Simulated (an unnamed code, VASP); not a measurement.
Two plane-wave programs on Te2Mo

```
Mo Te
1.0
     3.56136    0.00000    0.00000
    -1.78068    3.08423    0.00000
     0.00000    0.00000   31.53418
Mo Te
1 2
Direct
  0.33333 0.66667 0.28540
  0.66667 0.33333 0.34214
  0.66667 0.33333 0.22867
```

Alike in both runs: task single point; functional LDA; k mesh 12 × 12 × 1; no spin polarisation.

|  | VASP | unnamed code |
| --- | --- | --- |
| version | VASP 6.6.1 | unnamed code |
| potentials or method | VASP PAW LDA potentials, release 64 (Mo_sv, Te) | plane waves, PAW |
| plane-wave cutoff (eV) | 520 | 420 |
| occupations | gaussian, width 0.01 eV | fixed |
| valence electrons in the cell | 26 | 46 |

VASP gave:

```
gap on the k mesh at the Fermi level (eV) : 1.04
rms of the force components (eV/Å)        : 0.171
```

Q: Estimate the unnamed code's values.

A: gap on the k mesh at the Fermi level (eV): 1.04; rms of the force components (eV/Å): 0.196.

LDA's correlation is that of Perdew and Zunger in VASP and of Perdew and Wang (1992) in the unnamed code. Atom by atom the forces differ by 0.025 eV/Å (rms over components). VASP's potentials hold 26 valence electrons a cell and the unnamed code's 46, so a difference there can come from the potentials and not from the codes.

Spin-orbit coupling is off throughout.
